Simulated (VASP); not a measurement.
# WS2 (P6_3/mmc) in VASP: relaxation of cell and atoms with PBE+D3(BJ)

Aim: the relaxation of cell and atoms of WS2 with PBE+D3(BJ).

All numbers are computed with VASP 6.6.1; they aren't measurements. Logs are shortened: lines on timing, memory, paths and dates and some standing lists are left out, and cuts for length are marked.

**1. The cell of the first run**

Symmetry: P6_3/mmc, No. 194, hexagonal system. Conventional cell: a = 3.601 Å, b = 3.601 Å, c = 12.868 Å, α = 90.00°, β = 90.00°, γ = 120.00°. W (site symmetry -6m2) has 6 S at 2.72 Å and 6 W at 3.60 Å within 3.7 Å. Within 3.7 Å of S (site symmetry 3m) lie 3 W at 2.72 Å and 10 S at 3.52 to 3.60 Å.

**2. Relaxation of cell and atoms, PBE+D3(BJ)**

The input, INCAR:

```
SYSTEM = WS2
PREC = Accurate
ENCUT = 600
EDIFF = 1E-7
ISMEAR = -1
SIGMA = 0.02
LREAL = .False.
LASPH = .True.
NELM = 100
ALGO = Normal
ISIF = 3
LWAVE = .False.
LCHARG = .False.
GGA = PE
IVDW = 12
IBRION = 2
NSW = 80
EDIFFG = -0.005
```

The input, KPOINTS:

```
regular mesh
0
Gamma
  12 12 2
  0 0 0
```

The input, POSCAR:

```
WS2
1.0
    3.6013567800      0.0000000000      0.0000000000
   -1.8006783900      3.1188664596      0.0000000000
    0.0000000000      0.0000000000     12.8675707200
W S
2 4
Direct
    0.3333333333      0.6666666667      0.2500000000
    0.6666666667      0.3333333333      0.7500000000
    0.6666666667      0.3333333333      0.3866336132
    0.6666666667      0.3333333333      0.1133663868
    0.3333333333      0.6666666667      0.8866336132
    0.3333333333      0.6666666667      0.6133663868
```

Potentials or basis: VASP PAW PBE potentials, release 64 (W_sv, S).

The run is started by

```console
$ cat potpaw_PBE.64/W_sv/POTCAR potpaw_PBE.64/S/POTCAR > POTCAR
$ mpirun -np 1 vasp_std > vasp.out
```

OUTCAR:

```text
SYSTEM = WS2
   PREC = Accurate
   ENCUT = 600
   EDIFF = 1E-7
   ISMEAR = -1
   LREAL = .False.
   LASPH = .True.
   NELM = 100
   ISIF = 3
   GGA = PE
   IVDW = 12
   IBRION = 2
   NSW = 80
   EDIFFG = -0.005
 IVDW          = 12

 ion  position               nearest neighbor table
   1  0.333  0.667  0.250-   3 2.72   4 2.72   3 2.72   4 2.72   3 2.72   4 2.72
   2  0.667  0.333  0.750-   5 2.72   6 2.72   5 2.72   6 2.72   5 2.72   6 2.72
   3  0.667  0.333  0.387-   1 2.72   1 2.72   1 2.72
   4  0.667  0.333  0.113-   1 2.72   1 2.72   1 2.72
   5  0.333  0.667  0.887-   2 2.72   2 2.72   2 2.72
   6  0.333  0.667  0.613-   2 2.72   2 2.72   2 2.72

  LATTYP: Found a hexagonal cell.
 ALAT       =     3.6013567800
 C/A-ratio  =     3.5729786039

  Lattice vectors:

 A1 = (   3.6013567800,   0.0000000000,   0.0000000000)
 A2 = (  -1.8006783900,   3.1188664596,   0.0000000000)
 A3 = (   0.0000000000,   0.0000000000,  12.8675707200)

Analysis of symmetry for initial positions (statically):
=====================================================================
 Subroutine PRICEL returns:
 Original cell was already a primitive cell.

 Routine SETGRP: Setting up the symmetry group for a
 hexagonal supercell.

 Subroutine GETGRP returns: Found 24 space group operations
 (whereof 12 operations were pure point group operations)
 out of a pool of 24 trial point group operations.

The static configuration has the point symmetry D_3d.
 The point group associated with its full space group is D_6h.

Analysis of symmetry for dynamics (positions and initial velocities):
=====================================================================
 Subroutine PRICEL returns:
 Original cell was already a primitive cell.

 Routine SETGRP: Setting up the symmetry group for a
 hexagonal supercell.

 Subroutine GETGRP returns: Found 24 space group operations
 (whereof 12 operations were pure point group operations)
 out of a pool of 24 trial point group operations.

The dynamic configuration has the point symmetry D_3d.
 The point group associated with its full space group is D_6h.

 Subroutine INISYM returns: Found 24 space group operations
 (whereof 12 operations are pure point group operations),
 and found     1 'primitive' translations

----------------------------------------------------------------------------------------

                                     Primitive cell

  volume of cell :     144.5305

  direct lattice vectors                    reciprocal lattice vectors
     3.601356780  0.000000000  0.000000000     0.277673127  0.160314655  0.000000000
    -1.800678390  3.118866460  0.000000000     0.000000000  0.320629310  0.000000000
     0.000000000  0.000000000 12.867570720     0.000000000  0.000000000  0.077714747

  length of vectors
     3.601356780  3.601356780 12.867570720     0.320629310  0.320629310  0.077714747

  position of ions in fractional coordinates (direct lattice)
     0.333333333  0.666666667  0.250000000
     0.666666667  0.333333333  0.750000000
     0.666666667  0.333333333  0.386633613
     0.666666667  0.333333333  0.113366387
     0.333333333  0.666666667  0.886633613
     0.333333333  0.666666667  0.613366387

  ion indices of the primitive-cell ions
   primitive index   ion index
                 1           1
                 2           2
                 3           3
                 4           4
                 5           5
                 6           6

----------------------------------------------------------------------------------------

 KPOINTS: regular mesh

Automatic generation of k-mesh.
 Grid dimensions read from file:
 generate k-points for:   12   12    2

 Generating k-lattice:

  Cartesian coordinates                     Fractional coordinates (reciprocal lattice)
     0.023139427  0.013359555  0.000000000     0.083333333  0.000000000  0.000000000
     0.000000000  0.026719109  0.000000000     0.000000000  0.083333333  0.000000000
     0.000000000  0.000000000  0.038857373     0.000000000  0.000000000  0.500000000

  Length of vectors
     0.026719109  0.026719109  0.038857373

  Shift w.r.t. Gamma in fractional coordinates (k-lattice)
     0.000000000  0.000000000  0.000000000

 Subroutine IBZKPT returns following result:
 ===========================================

 Found     38 irreducible k-points:

 Following reciprocal coordinates:
            Coordinates               Weight
  0.000000  0.000000  0.000000      1.000000
  0.083333 -0.000000  0.000000      6.000000
  0.166667 -0.000000  0.000000      6.000000
  0.250000 -0.000000  0.000000      6.000000
  0.333333 -0.000000  0.000000      6.000000
  0.416667  0.000000  0.000000      6.000000
[... 16 lines left out ...]
  0.250000 -0.000000  0.500000      6.000000
  0.333333 -0.000000  0.500000      6.000000
 [... further k-points ...]
   k-points           NKPTS =     38   k-points in BZ     NKDIM =     38   number of bands    NBANDS=     31
   number of dos      NEDOS =    301   number of ions     NIONS =      6
   total plane-waves  NPLWV =  97200
   dimension x,y,z NGX =    30 NGY =   30 NGZ =  108
   dimension x,y,z NGXF=    60 NGYF=   60 NGZF=  216
   ions per type =               2   4
   NGX,Y,Z   is equivalent  to a cutoff of  13.85, 13.85, 13.95 a.u.
   NGXF,Y,Z  is equivalent  to a cutoff of  27.70, 27.70, 27.91 a.u.
 SYSTEM =  WS2
   PREC   = accura    normal or accurate (medium, high low for compatibility)
   ISTART =      0    job   : 0-new  1-cont  2-samecut
   ICHARG =      2    charge: 1-file 2-atom 10-const
   ISPIN  =      1    spin polarized calculation?
   LNONCOLLINEAR =      F non collinear calculations
   LSORBIT =      F    spin-orbit coupling
   LASPH  =      T    aspherical Exc in radial PAW
   ENCUT  =  600.0 eV  44.10 Ry    6.64 a.u.   7.19  7.19 25.70*2*pi/ulx,y,z
   NELM   =    100;   NELMIN=  2; NELMDL= -5     # of ELM steps
   EDIFF  = 0.1E-06   stopping-criterion for ELM
   LREAL  =      F    real-space projection
   EDIFFG = -.5E-02   stopping-criterion for IOM
   NSW    =     80    number of steps for IOM
   IBRION =      2    ionic relax: 0-MD 1-quasi-New 2-CG
   NFREE  =      1    steps in history (QN), initial steepest desc. (CG)
   ISIF   =      3    stress and relaxation
   ISYM   =      2    0-nonsym 1-usesym 2-fastsym
   POTIM  = 0.5000    time-step for ionic-motion
   TEBEG  =    0.0;   TEEND  =   0.0 temperature during run
   PSTRESS=    0.0 pullay stress
   NELECT =      52.0000    total number of electrons
   NUPDOWN=      -1.0000    fix difference up-down
   EMIN   =  10.00;   EMAX   =-10.00  energy-range for DOS
   EFERMI =   0.00;   METHOD = LEGACY
   ISMEAR =    -1;   SIGMA  =   0.02  broadening in eV -4-tet -1-fermi 0-gaus
   EFERMI_NEDOS =   21; number of points for ismear=-14 and -15
   IALGO  =     38    algorithm
   IMIX   =      4    mixing-type and parameters
     AMIX     =   0.40;   BMIX     =  1.00
     AMIX_MAG =   1.60;   BMIX_MAG =  1.00
  volume/ion in A,a.u.               =      24.09       162.56
  Fermi-wavevector in a.u.,A,eV,Ry     =   1.164366  2.200332 18.446068  1.355748
  Thomas-Fermi vector in A             =   2.300905
   LORBIT       =      0    0 simple, 1 ext, 2 COOP (PROOUT), +10 PAW based schemes
   GGA     = PE    functional components
   LHFCALC =     F    Hartree Fock is set to
   AEXX    =    0.0000 exact exchange contribution
   IVDW    =    12    specifies the selected vdW correction
   LEPSILON=     F    determine dielectric tensor
   LRPA    =     F    only Hartree local field effects (RPA)
 conjugate gradient relaxation of ions
 non-spin polarized calculation
  energy-cutoff  :      600.00
  volume of cell :      144.53
 maximum number of plane-waves:      4869
 NGX is ok and might be reduce to    30
   NGX = 15   NGY = 15   NGZ = 51

--------------------------------------- Ionic step        1  -------------------------------------------

 number of electron      52.0000000 magnetization

 Free energy of the ion-electron system (eV)
  ---------------------------------------------------
  ext. energy  EPLUGINS =         0.00000000
  ---------------------------------------------------
  free energy    TOTEN  =       -42.28259192 eV

  energy without entropy =      -42.28259192  energy(sigma->0) =      -42.28259192

 E-fermi :   4.2993     XC(G=0):  -9.6303

 val. band max:        3.9092833644   @ k =   0.0000   0.0000   0.0000
 cond. band min:       4.7145263045   @ k =   0.3333   0.3333   0.0000
 fundamental gap:      0.8052429400
 Fermi energy:         4.2992709408

 k-point     1 :       0.0000    0.0000    0.0000
  band No.  band energies     occupation
      1     -71.1405      2.00000
      2     -71.1405      2.00000
      3     -35.1577      2.00000
      4     -35.1577      2.00000
      5     -35.1577      2.00000
      6     -35.1577      2.00000
[... 805 lines left out ...]
     30       5.3065      0.00000
     31       6.1066      0.00000

 [... further k-points ...]

------------------------ aborting loop because EDIFF is reached ----------------------------------------

 Edisp (eV)   -2.10157

 E8    (eV) :    -0.8921
[... 35 lines left out ...]
--------------------------------------- Ionic step        2  -------------------------------------------

 number of electron      52.0000000 magnetization

 E-fermi :  14.2805     XC(G=0): -12.9665

 val. band max:       14.1282561780   @ k =   0.0833  -0.0000   0.5000
 cond. band min:      14.3360057225   @ k =   0.3333   0.2500   0.0000
 fundamental gap:      0.2077495445
 Fermi energy:        14.2804879966

 k-point     1 :       0.0000    0.0000    0.0000
  band No.  band energies     occupation
      1     -60.9461      2.00000
      2     -60.9460      2.00000
      3     -25.9611      2.00000
      4     -25.9590      2.00000
      5     -25.3445      2.00000
      6     -25.3445      2.00000
[... 805 lines left out ...]
     30      16.5143      0.00000
     31      17.9223      0.00000

 [... further k-points ...]

------------------------ aborting loop because EDIFF is reached ----------------------------------------

 Edisp (eV)   -3.86910

 E8    (eV) :    -1.6360
[... 73 lines left out ...]
  FREE ENERGIE OF THE ION-ELECTRON SYSTEM (eV)
  ---------------------------------------------------
  free  energy   TOTEN  =       -49.5192941067 eV

  energy  without entropy=      -49.5192940977  energy(sigma->0) =      -49.51929410

[... ionic steps 4 to 14 ...]

--------------------------------------- Ionic step       15  -------------------------------------------

 number of electron      51.9999997 magnetization

------------------------ aborting loop because EDIFF is reached ----------------------------------------
[... 83 lines left out ...]
--------------------------------------- Ionic step       17  -------------------------------------------

 number of electron      51.9999997 magnetization

 Free energy of the ion-electron system (eV)
  ---------------------------------------------------
  ext. energy  EPLUGINS =         0.00000000
  ---------------------------------------------------
  free energy    TOTEN  =       -47.19521743 eV

  energy without entropy =      -47.19521743  energy(sigma->0) =      -47.19521743

 E-fermi :   8.1986     XC(G=0): -11.0734

 val. band max:        7.7196081970   @ k =   0.0000   0.0000   0.0000
 cond. band min:       8.6295057108   @ k =   0.1667   0.1667   0.0000
 fundamental gap:      0.9098975137
 Fermi energy:         8.1985960187

 k-point     1 :       0.0000    0.0000    0.0000
  band No.  band energies     occupation
      1     -66.9284      2.00000
      2     -66.9284      2.00000
      3     -31.1857      2.00000
      4     -31.1856      2.00000
      5     -31.0079      2.00000
      6     -31.0079      2.00000
[... 805 lines left out ...]
     30       9.6861      0.00000
     31      10.9545      0.00000

 [... further k-points ...]

------------------------ aborting loop because EDIFF is reached ----------------------------------------

 Edisp (eV)   -2.60877

 E8    (eV) :    -1.0963
[... 29 lines left out ...]
  FREE ENERGIE OF THE ION-ELECTRON SYSTEM (eV)
  ---------------------------------------------------
  free  energy   TOTEN  =       -49.8039837828 eV

  energy  without entropy=      -49.8039837828  energy(sigma->0) =      -49.80398378

 reached required accuracy - stopping structural energy minimisation
```

It took 50 min on 1 thread of Intel Xeon Platinum 8488C (Sapphire Rapids), shared host; peak memory 0.45 GiB.

Results:

- Free energy: -49.8040 eV
- Relaxed volume: 17.45 Å³/atom
- Relaxed cell: a = 3.154 Å, b = 3.154 Å, c = 12.148 Å, α = 90.00°, β = 90.00°, γ = 120.00°
- Space group after relaxing (to 0.1 Å): P6_3/mmc (No. 194)
- Pressure after relaxing: 0.0 GPa
- Band gap on the k mesh: 0.91 eV (least direct gap 1.83 eV)
- Dispersion energy per atom: -0.435 eV

Forces on the atoms (eV/Å):
```
W    0.000  0.000  0.000
W    0.000  0.000  0.000
S    0.000  0.000  0.003
S    0.000  0.000 -0.003
S    0.000  0.000  0.003
S    0.000  0.000 -0.003
```

Final structure:
```cif
data_structure
_symmetry_space_group_name_H-M 'P 1'
_symmetry_Int_Tables_number 1
_cell_length_a 3.1543
_cell_length_b 3.1543
_cell_length_c 12.1479
_cell_angle_alpha 90.000
_cell_angle_beta 90.000
_cell_angle_gamma 120.000
_cell_volume 104.67
loop_
_atom_site_label
_atom_site_type_symbol
_atom_site_fract_x
_atom_site_fract_y
_atom_site_fract_z
_atom_site_occupancy
W1 W 0.33333 0.66667 0.25000 1
W2 W 0.66667 0.33333 0.75000 1
S1 S 0.66667 0.33333 0.37962 1
S2 S 0.66667 0.33333 0.12038 1
S3 S 0.33333 0.66667 0.87962 1
S4 S 0.33333 0.66667 0.62038 1
```

Caveat: the volume moved by over 15 % at a fixed basis, so the end points are rough; spin-orbit coupling is left out, which moves the levels of the heavy elements. A k mesh can miss the band edges.
